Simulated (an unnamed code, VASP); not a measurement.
## One calculation of Ga2O3, two programs

```
CELL_PARAMETERS angstrom
2.52898 1.46010 4.54132
-2.52898 1.46010 4.54132
0.00000 -2.92021 4.54132
ATOMIC_POSITIONS crystal
Ga 0.35584 0.35584 0.35584
Ga 0.14416 0.14416 0.14416
Ga 0.64416 0.64416 0.64416
Ga 0.85584 0.85584 0.85584
O 0.55310 0.94690 0.25000
O 0.25000 0.55310 0.94690
O 0.94690 0.25000 0.55310
O 0.44690 0.05310 0.75000
O 0.75000 0.44690 0.05310
O 0.05310 0.75000 0.44690
```

Alike in both runs: functional PBE; k mesh 6 × 6 × 6; occupations gaussian, width 0.02 eV; no spin polarisation.

The unnamed code relaxed the structure, and its values are those at the end. VASP's run is a single point on that final structure, the one shown.

```csv
,VASP,unnamed code
version,VASP 6.6.1,unnamed code
potentials or method,"VASP PAW PBE potentials, release 64 (Ga_d, O)","scalar-relativistic, plane waves, PAW"
plane-wave cutoff (eV),600,420
valence electrons in the cell,88,88
```

The unnamed code gave:

| Item | Value |
| --- | --- |
| gap on the k mesh at the Fermi level (eV) | 2.40 |
| least direct gap on the mesh (eV) | 2.64 |
| pressure (GPa) | 0.0 |
| rms of the force components (eV/Å) | 0.000 |

Question: Which values does VASP return?

Answer: gap on the k mesh at the Fermi level (eV): 2.39; least direct gap on the mesh (eV): 2.62; pressure (GPa): 0.7; rms of the force components (eV/Å): 0.005.

Time and hardware:

- unnamed code: 26 s of wall time on 2 threads of an Intel Xeon 6975P-C (Granite Rapids), started by `dft run input.yaml --threads 2 --pin off --max-ram 5120MiB --backend cpu --events-out ev --progress --plain --runs-dir out`.

Each run was timed once on a shared host, so it is rough. The unnamed code's time covers its whole relaxation, of 9 steps. The unnamed code was a development build. These times show the scale of the cost.
